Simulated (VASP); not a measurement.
# SrVO3 (Pm-3m) in VASP: single point with PBE

Aim: the single point of SrVO3 with PBE.

All numbers are computed with VASP 6.6.1; they aren't measurements. Logs are shortened: lines on timing, memory, paths and dates and some standing lists are left out, and cuts for length are marked.

## (1) The cell of the first run

It takes space group Pm-3m (No. 221, cubic). The conventional cell has a = 3.845 Å, b = 3.845 Å, c = 3.845 Å, α = 90.00°, β = 90.00°, γ = 90.00°. Within 3.6 Å of Sr (site symmetry m-3m) lie 12 O at 2.72 Å and 8 V at 3.33 Å. V (site symmetry m-3m) has 6 O at 1.92 Å within 2.5 Å. Within 2.5 Å of O (site symmetry 4/mmm) lie 2 V at 1.92 Å.

## (2) Single point, PBE

File INCAR:

```
  PREC = Accurate
  ENCUT = 520
  EDIFF = 1E-6
  ISMEAR = -1
  SIGMA = 0.136
  LREAL = False
  LASPH = True
  NELM = 100
  ALGO = Normal
  ISIF = 2
  LWAVE = False
  LCHARG = True
  GGA = PE
  LELF = True
  LVHAR = True
  NBANDS = 28
```

File KPOINTS:

```
Automatic mesh
0
Gamma
  4 4 4
```

File POSCAR:

```
SrVO3
1.0
    3.8450000000      0.0000000000      0.0000000000
    0.0000000000      3.8450000000      0.0000000000
    0.0000000000      0.0000000000      3.8450000000
Sr V O
1 1 3
Direct
    0.0000000000      0.0000000000      0.0000000000
    0.5000000000      0.5000000000      0.5000000000
    0.5000000000      0.5000000000      0.0000000000
    0.5000000000      0.0000000000      0.5000000000
    0.0000000000      0.5000000000      0.5000000000
```

Potentials or basis: VASP PAW PBE potentials, release 64 (Sr_sv, V_sv, O).

On the command line:

```console
$ cat potpaw_PBE.64/Sr_sv/POTCAR potpaw_PBE.64/V_sv/POTCAR potpaw_PBE.64/O/POTCAR > POTCAR
$ mpirun -np 1 vasp_std > vasp.out
```

OUTCAR:

```text
PREC = Accurate
   ENCUT = 520
   EDIFF = 1E-6
   ISMEAR = -1
   LREAL = False
   LASPH = True
   NELM = 100
   ISIF = 2
   GGA = PE

 ion  position               nearest neighbor table
   1  0.000  0.000  0.000-   3 2.72   4 2.72   5 2.72   4 2.72   5 2.72   3 2.72   5 2.72   5 2.72
                             3 2.72   4 2.72   4 2.72   3 2.72   2 3.33   2 3.33   2 3.33   2 3.33
   2  0.500  0.500  0.500-   3 1.92   4 1.92   5 1.92   3 1.92   4 1.92   5 1.92   1 3.33   1 3.33
                             1 3.33   1 3.33   1 3.33   1 3.33   1 3.33   1 3.33
   3  0.500  0.500  0.000-   2 1.92   2 1.92   1 2.72   1 2.72   1 2.72   1 2.72
   4  0.500  0.000  0.500-   2 1.92   2 1.92   1 2.72   1 2.72   1 2.72   1 2.72
   5  0.000  0.500  0.500-   2 1.92   2 1.92   1 2.72   1 2.72   1 2.72   1 2.72

  LATTYP: Found a simple cubic cell.
 ALAT       =     3.8450000000

  Lattice vectors:

 A1 = (   3.8450000000,   0.0000000000,   0.0000000000)
 A2 = (   0.0000000000,   3.8450000000,   0.0000000000)
 A3 = (   0.0000000000,   0.0000000000,   3.8450000000)

Analysis of symmetry for initial positions (statically):
=====================================================================
 Subroutine PRICEL returns:
 Original cell was already a primitive cell.

 Routine SETGRP: Setting up the symmetry group for a
 simple cubic supercell.

 Subroutine GETGRP returns: Found 48 space group operations
 (whereof 48 operations were pure point group operations)
 out of a pool of 48 trial point group operations.

The static configuration has the point symmetry O_h .

Analysis of symmetry for dynamics (positions and initial velocities):
=====================================================================
 Subroutine PRICEL returns:
 Original cell was already a primitive cell.

 Routine SETGRP: Setting up the symmetry group for a
 simple cubic supercell.

 Subroutine GETGRP returns: Found 48 space group operations
 (whereof 48 operations were pure point group operations)
 out of a pool of 48 trial point group operations.

The dynamic configuration has the point symmetry O_h .

 Subroutine INISYM returns: Found 48 space group operations
 (whereof 48 operations are pure point group operations),
 and found     1 'primitive' translations

----------------------------------------------------------------------------------------

                                     Primitive cell

  volume of cell :      56.8446

  direct lattice vectors                    reciprocal lattice vectors
     3.845000000  0.000000000  0.000000000     0.260078023  0.000000000  0.000000000
     0.000000000  3.845000000  0.000000000     0.000000000  0.260078023  0.000000000
     0.000000000  0.000000000  3.845000000     0.000000000  0.000000000  0.260078023

  length of vectors
     3.845000000  3.845000000  3.845000000     0.260078023  0.260078023  0.260078023

  position of ions in fractional coordinates (direct lattice)
     0.000000000  0.000000000  0.000000000
     0.500000000  0.500000000  0.500000000
     0.500000000  0.500000000  0.000000000
     0.500000000  0.000000000  0.500000000
     0.000000000  0.500000000  0.500000000

  ion indices of the primitive-cell ions
   primitive index   ion index
                 1           1
                 2           2
                 3           3
                 4           4
                 5           5

----------------------------------------------------------------------------------------

 KPOINTS: Automatic mesh

Automatic generation of k-mesh.
 Grid dimensions read from file:
 generate k-points for:    4    4    4

 Generating k-lattice:

  Cartesian coordinates                     Fractional coordinates (reciprocal lattice)
     0.065019506  0.000000000  0.000000000     0.250000000  0.000000000  0.000000000
     0.000000000  0.065019506  0.000000000     0.000000000  0.250000000  0.000000000
     0.000000000  0.000000000  0.065019506     0.000000000  0.000000000  0.250000000

  Length of vectors
     0.065019506  0.065019506  0.065019506

  Shift w.r.t. Gamma in fractional coordinates (k-lattice)
     0.000000000  0.000000000  0.000000000

 Subroutine IBZKPT returns following result:
 ===========================================

 Found     10 irreducible k-points:

 Following reciprocal coordinates:
            Coordinates               Weight
  0.000000  0.000000  0.000000      1.000000
  0.250000  0.000000  0.000000      6.000000
  0.500000  0.000000  0.000000      3.000000
  0.250000  0.250000  0.000000     12.000000
  0.500000  0.250000  0.000000     12.000000
  0.500000  0.500000  0.000000      3.000000
  0.250000  0.250000  0.250000      8.000000
  0.500000  0.250000  0.250000     12.000000
  0.500000  0.500000  0.250000      6.000000
  0.500000  0.500000  0.500000      1.000000
   k-points           NKPTS =     10   k-points in BZ     NKDIM =     10   number of bands    NBANDS=     28
   number of dos      NEDOS =    301   number of ions     NIONS =      5
   total plane-waves  NPLWV =  27000
   dimension x,y,z NGX =    30 NGY =   30 NGZ =   30
   dimension x,y,z NGXF=    60 NGYF=   60 NGZF=   60
   ions per type =               1   1   3
   NGX,Y,Z   is equivalent  to a cutoff of  12.97, 12.97, 12.97 a.u.
   NGXF,Y,Z  is equivalent  to a cutoff of  25.94, 25.94, 25.94 a.u.
 SYSTEM =  unknown system
   PREC   = accura    normal or accurate (medium, high low for compatibility)
   ISTART =      0    job   : 0-new  1-cont  2-samecut
   ICHARG =      2    charge: 1-file 2-atom 10-const
   ISPIN  =      1    spin polarized calculation?
   LNONCOLLINEAR =      F non collinear calculations
   LSORBIT =      F    spin-orbit coupling
   LASPH  =      T    aspherical Exc in radial PAW
   ENCUT  =  520.0 eV  38.22 Ry    6.18 a.u.   7.15  7.15  7.15*2*pi/ulx,y,z
   NELM   =    100;   NELMIN=  2; NELMDL= -5     # of ELM steps
   EDIFF  = 0.1E-05   stopping-criterion for ELM
   LREAL  =      F    real-space projection
   EDIFFG = 0.1E-04   stopping-criterion for IOM
   NSW    =      0    number of steps for IOM
   IBRION =     -1    ionic relax: 0-MD 1-quasi-New 2-CG
   NFREE  =      0    steps in history (QN), initial steepest desc. (CG)
   ISIF   =      2    stress and relaxation
   ISYM   =      2    0-nonsym 1-usesym 2-fastsym
   POTIM  = 0.5000    time-step for ionic-motion
   TEBEG  =    0.0;   TEEND  =   0.0 temperature during run
   PSTRESS=    0.0 pullay stress
   NELECT =      41.0000    total number of electrons
   NUPDOWN=      -1.0000    fix difference up-down
   EMIN   =  10.00;   EMAX   =-10.00  energy-range for DOS
   EFERMI =   0.00;   METHOD = LEGACY
   ISMEAR =    -1;   SIGMA  =   0.14  broadening in eV -4-tet -1-fermi 0-gaus
   EFERMI_NEDOS =   21; number of points for ismear=-14 and -15
   IALGO  =     38    algorithm
   IMIX   =      4    mixing-type and parameters
     AMIX     =   0.40;   BMIX     =  1.00
     AMIX_MAG =   1.60;   BMIX_MAG =  1.00
  volume/ion in A,a.u.               =      11.37        76.72
  Fermi-wavevector in a.u.,A,eV,Ry     =   1.468159  2.774418 29.327235  2.155491
  Thomas-Fermi vector in A             =   2.583690
   LORBIT       =      0    0 simple, 1 ext, 2 COOP (PROOUT), +10 PAW based schemes
   GGA     = PE    functional components
   LHFCALC =     F    Hartree Fock is set to
   AEXX    =    0.0000 exact exchange contribution
   IVDW    =     0    specifies the selected vdW correction
   LEPSILON=     F    determine dielectric tensor
   LRPA    =     F    only Hartree local field effects (RPA)
 non-spin polarized calculation
  energy-cutoff  :      520.00
  volume of cell :       56.84
 maximum number of plane-waves:      1568
 NGX is ok and might be reduce to    30
   NGX = 15   NGY = 15   NGZ = 15

 number of electron      41.0000017 magnetization

 Free energy of the ion-electron system (eV)
  ---------------------------------------------------
  ext. energy  EPLUGINS =         0.00000000
  ---------------------------------------------------
  free energy    TOTEN  =       -39.25069094 eV

  energy without entropy =      -39.08405000  energy(sigma->0) =      -39.16737047

 E-fermi :   6.3613     XC(G=0): -11.5557

 val. band max:        6.3609105945   @ k =   0.2500   0.2500   0.0000
 cond. band min:       6.4244732936   @ k =   0.2500   0.0000   0.0000
 fundamental gap:      0.0635626991
 Fermi energy:         6.3612979703

 k-point     1 :       0.0000    0.0000    0.0000
  band No.  band energies     occupation
      1     -59.6028      2.00000
      2     -33.4365      2.00000
      3     -33.4365      2.00000
      4     -33.4365      2.00000
      5     -28.2943      2.00000
      6     -13.4699      2.00000
[... 20 lines left out ...]
     27       9.8410      0.00000
     28      10.9991      0.00000

 k-point     2 :       0.2500    0.0000    0.0000
  band No.  band energies     occupation
      1     -59.6025      2.00000
      2     -33.4542      2.00000
      3     -33.4357      2.00000
      4     -33.4357      2.00000
      5     -28.2785      2.00000
      6     -13.5197      2.00000
[... 20 lines left out ...]
     27      10.8231      0.00000
     28      12.3762      0.00000

 k-point     3 :       0.5000    0.0000    0.0000
  band No.  band energies     occupation
      1     -59.6021      2.00000
      2     -33.4718      2.00000
      3     -33.4349      2.00000
      4     -33.4349      2.00000
      5     -28.2625      2.00000
      6     -13.6525      2.00000
[... 20 lines left out ...]
     27      12.0276      0.00000
     28      12.5766      0.00000

 k-point     4 :       0.2500    0.2500    0.0000
  band No.  band energies     occupation
      1     -59.6021      2.00000
      2     -33.4534      2.00000
      3     -33.4528      2.00000
      4     -33.4349      2.00000
      5     -28.2649      2.00000
      6     -13.3734      2.00000
[... 144 lines left out ...]
     27      12.8460      0.00000
     28      12.8867      0.00000

 k-point     9 :       0.5000    0.5000    0.2500
  band No.  band energies     occupation
      1     -59.6010      2.00000
      2     -33.4682      2.00000
      3     -33.4682      2.00000
      4     -33.4503      2.00000
      5     -28.2285      2.00000
      6     -12.4166      2.00000
[... 20 lines left out ...]
     27      12.6192      0.00000
     28      12.6192      0.00000

 k-point    10 :       0.5000    0.5000    0.5000
  band No.  band energies     occupation
      1     -59.6006      2.00000
      2     -33.4672      2.00000
      3     -33.4672      2.00000
      4     -33.4672      2.00000
      5     -28.2171      2.00000
      6     -12.0992      2.00000
[... 20 lines left out ...]
     27      11.7261      0.00000
     28      11.7261      0.00000

------------------------ aborting loop because EDIFF is reached ----------------------------------------

  FORCE on cell =-STRESS in cart. coord.  units (eV):
  Direction    XX          YY          ZZ          XY          YZ          ZX
  --------------------------------------------------------------------------------------
  -------------------------------------------------------------------------------------
  Total        1.2389286      1.2389286      1.2389286      0.0000000      0.0000000      0.0000000
  in kB       34.9194842     34.9194842     34.9194842      0.0000000      0.0000000      0.0000000
  external PRESSURE =      34.9194842 kB  Pullay stress =       0.0000000 kB

 VOLUME and BASIS-vectors are now :
 -----------------------------------------------------------------------------
  energy-cutoff  :      520.00
  volume of cell :       56.84
      direct lattice vectors                 reciprocal lattice vectors
     3.845000000  0.000000000  0.000000000     0.260078023  0.000000000  0.000000000
     0.000000000  3.845000000  0.000000000     0.000000000  0.260078023  0.000000000
     0.000000000  0.000000000  3.845000000     0.000000000  0.000000000  0.260078023

 POSITION                                       TOTAL-FORCE (eV/Angst)
 -----------------------------------------------------------------------------------
      0.00000      0.00000      0.00000         0.000000      0.000000      0.000000
      1.92250      1.92250      1.92250         0.000000      0.000000      0.000000
      1.92250      1.92250      0.00000         0.000000      0.000000      0.000000
      1.92250      0.00000      1.92250         0.000000      0.000000      0.000000
      0.00000      1.92250      1.92250         0.000000      0.000000      0.000000
 -----------------------------------------------------------------------------------
    total drift:                                0.000000      0.000000     -0.000000

  FREE ENERGIE OF THE ION-ELECTRON SYSTEM (eV)
  ---------------------------------------------------
  free  energy   TOTEN  =       -39.2506909389 eV

  energy  without entropy=      -39.0840499953  energy(sigma->0) =      -39.16737047
```

Wall time 40 s (1 thread of Intel Xeon 8259CL, shared host); peak memory 0.18 GiB.

Results:

```yaml
Free_energy: -39.2507 eV
Pressure: 3.5 GPa
Band_gap_on_the_k_mesh: zero (an odd number of electrons rules out a gap without spin polarisation)
```

Levels at points of the mesh, in eV from the Fermi level:
```
           k point  band 16  band 17  band 18  band 19  band 20  band 21  band 22  band 23  band 24  band 25
(0.00, 0.00, 0.00)    -3.32    -3.32    -2.49    -2.49    -2.49    -1.05    -1.05    -1.05     1.17     1.17
(0.50, 0.00, 0.00)    -4.63    -4.63    -4.18    -2.93    -2.93    -0.93     0.87     0.87     1.19     3.48
(0.50, 0.50, 0.00)    -5.17    -4.19    -3.70    -3.70    -2.20     0.85     0.85     1.21     2.20     5.36
(0.50, 0.50, 0.50)    -5.98    -5.98    -2.10    -2.10    -2.10     1.43     1.43     1.43     5.13     5.13
```

Caveat: the k points lie up to 0.41 Å⁻¹ apart, too coarse for converged energies and pressures of a metal; an odd number of electrons without spin polarisation forces a metal; a magnetic or distorted state may lie lower; the run has no spin polarisation; semilocal functionals often make such compounds metallic where correlation or magnetic order opens a gap, which also shifts bond lengths. With open d or f shells a metallic result of PBE can be an artefact of self-interaction; +U or a hybrid may open a gap.
